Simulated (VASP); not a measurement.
Set up this calculation in VASP 6.6.1, as the native input.

```yaml
Task: relaxation of shape and atoms at fixed volume
Functional: r2SCAN
Potentials_or_basis: VASP PAW PBE potentials, release 64 (Si, Se)
Cutoff: 550 eV
k_mesh: 6 × 6 × 6
Occupations: gaussian, width 0.05 eV
Spin: no spin polarisation
Dipole_correction: no
Further_INCAR_settings: ALGO = Normal; EDIFF = 1e-07; IBRION = 2; EDIFFG = -0.01; NSW = 60; ISIF = 4
```

SiSe2:

```
Si Se
1.0
    -4.84786    3.21643    2.95059
     4.84786   -3.21643    2.95059
     4.84786    3.21643   -2.95059
Si Se
2 4
Direct
  0.25000 0.25000 0.00000
  0.75000 0.75000 0.00000
  0.19832 0.87640 0.07472
  0.80168 0.12360 0.92528
  0.69832 0.62360 0.32192
  0.30168 0.37640 0.67808
```

One way to write it, as run:

POSCAR

```
SiSe2
1.0
   -4.8478614136      3.2164280547      2.9505947587
    4.8478614136     -3.2164280547      2.9505947587
    4.8478614136      3.2164280547     -2.9505947587
Si Se
2 4
Direct
    0.2500000000      0.2500000000      0.0000000000
    0.7500000000      0.7500000000      0.0000000000
    0.1983201368      0.8763987907      1.0747189274
    0.8016798632      0.1236012093     -0.0747189274
    0.6983201368      0.6236012093      0.3219213461
    0.3016798632      0.3763987907      0.6780786539
```

INCAR.step1

```
  PREC = Accurate
  ENCUT = 550
  ISMEAR = 0
  SIGMA = 0.05
  LREAL = F
  LASPH = T
  NELM = 120
  GGA = PE
  ALGO = Normal
  EDIFF = 1E-5
  LWAVE = T
  LCHARG = F
  GGA_COMPAT = F
  IBRION = 2
  ISIF = 3
  EDIFFG = -0.005
  NELMIN = 4
  NSW = 100
```

INCAR.step2

```
  PREC = Accurate
  ENCUT = 550
  EDIFF = 1E-7
  ISMEAR = 0
  SIGMA = 0.05
  LREAL = F
  LASPH = T
  NELM = 120
  ALGO = Normal
  ISIF = 4
  LWAVE = F
  LCHARG = F
  METAGGA = R2SCAN
  LMIXTAU = T
  IBRION = 2
  NSW = 60
  EDIFFG = -0.01
  ISTART = 1
  GGA_COMPAT = F
  NELMIN = 4
```

KPOINTS

```
Automatic mesh
0
Gamma
  6 6 6
```

Potentials or basis: VASP PAW PBE potentials, release 64 (Si, Se).

Run with:

```console
$ cat potpaw_PBE.64/Si/POTCAR potpaw_PBE.64/Se/POTCAR > POTCAR
$ cp INCAR.step1 INCAR
$ mpirun -np 1 vasp_std > vasp.out
$ cp INCAR.step2 INCAR
$ mpirun -np 1 vasp_std > vasp.out
```

It gave:

```yaml
Energy_gained_by_relaxing: 0.2 meV/atom
Ionic_steps: 5
Pressure_after_relaxing: 0.0 GPa
Largest_force_after_relaxing: 0.006 eV/Å
Band_gap_on_the_k_mesh: 2.31 eV (least direct gap 2.37 eV)
```

Caveat: the PAW data sets were made with another functional, which shifts forces and pressure a little.

Wall time 58 min on 1 thread of Intel(R) Xeon(R) 6975P-C (Granite Rapids), with other jobs on the host, peak memory 0.5 GiB.
